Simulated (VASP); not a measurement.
Input of a VASP 6.6.1 run:

Contents of INCAR:

```
ALGO = Normal
EDIFF = 1E-6
ENCUT = 500
GGA = PE
GGA_COMPAT = False
ISIF = 2
ISMEAR = 0
LASPH = True
LCHARG = True
LELF = True
LREAL = False
LVHAR = True
LWAVE = False
NBANDS = 12
NELM = 120
PREC = Accurate
SIGMA = 0.1
```

The input KPOINTS:

```
k-points
0
Gamma
  6 6 6
```

POSCAR

```
Y
1.0
    3.2977498122      0.0000000000      0.0000000000
    0.0000000000      3.2977498122      0.0000000000
    0.0000000000      0.0000000000      3.1914370290
Y
1
Direct
    0.5000000000      0.5000000000      0.5000000000
```

Potentials or basis: VASP PAW PBE potentials, release 64 (Y_sv).

Run with:

```console
$ cat potpaw_PBE.64/Y_sv/POTCAR > POTCAR
$ mpirun -np 1 vasp_std > vasp.out
```

(1) Estimate the pressure.

(2) Predict the band gap on the k mesh.

## Answers

(1) -0.1 GPa.

(2) zero (an odd number of electrons rules out a gap without spin polarisation).

Time and hardware: the PBE single point behind this took 14 s on one MPI rank of Intel Xeon 8481C. The host was shared with other jobs.
